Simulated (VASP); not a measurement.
# Nb3MoS8: single point with PBE

The system is Nb3MoS8.

```
Nb Mo S
1.0
     3.30833    0.00000    0.00000
    -1.65416    2.86510    0.00000
     0.00000    0.00000   27.53963
Nb Mo S
3 1 8
Cartesian
  1.6542 0.9550 0.0000
  0.0000 1.9101 6.8897
  0.0000 1.9101 20.6499
  1.6542 0.9550 13.7698
  1.6542 0.9550 5.3158
  1.6542 0.9550 19.0741
  0.0000 1.9101 1.5749
  0.0000 1.9101 15.2928
  1.6542 0.9550 8.4656
  1.6542 0.9550 22.2239
  0.0000 1.9101 25.9647
  0.0000 1.9101 12.2469
```

* Program: VASP 6.6.1
* Task: single point
* Functional: PBE
* Potentials or basis: VASP PAW PBE potentials, release 64 (Nb_sv, Mo_sv, S)
* Cutoff: 500 eV
* k mesh: 6 × 6 × 1
* Occupations: gaussian, width 0.2 eV
* Spin: no spin polarisation
* Dipole correction: no
* Further INCAR settings: ALGO = Normal; EDIFF = 1e-06; NBANDS = 62

* Pressure: -0.2 GPa
* Largest force: 0.021 eV/Å
* Band gap on the k mesh: zero (an odd number of electrons rules out a gap without spin polarisation)

Forces in eV/Å, atoms in the order of the input:
```
Nb   0.000  0.000  0.000
Nb   0.000  0.000 -0.003
Nb   0.000  0.000  0.003
Mo   0.000  0.000  0.000
S    0.000  0.000  0.021
S    0.000  0.000  0.018
S    0.000  0.000 -0.018
S    0.000  0.000 -0.007
S    0.000  0.000 -0.018
S    0.000  0.000 -0.021
S    0.000  0.000  0.018
S    0.000  0.000  0.007
```

Levels at points of the mesh, in eV from the Fermi level:
| k point | band 47 | band 48 | band 49 | band 50 | band 51 | band 52 |
| --- | --- | --- | --- | --- | --- | --- |
| (0.00, 0.00, 0.00) | -1.18 | -0.95 | -0.04 | 0.69 | 0.91 | 1.10 |
| (0.50, 0.00, 0.00) | -0.98 | -0.97 | -0.96 | -0.15 | -0.13 | -0.10 |

Run time: 7.1 min on 1 thread of Oxide Virtual Turin-like Processor, with other jobs on the host, peak memory 0.35 GiB.

Caveat: the k points lie up to 0.37 Å⁻¹ apart, too coarse for converged energies and pressures of a metal; this functional lacks dispersion, which binds layers or chains, so the pressure and a relaxed spacing across them are unreliable; an odd number of electrons without spin polarisation forces a metal; a magnetic or distorted state may lie lower.
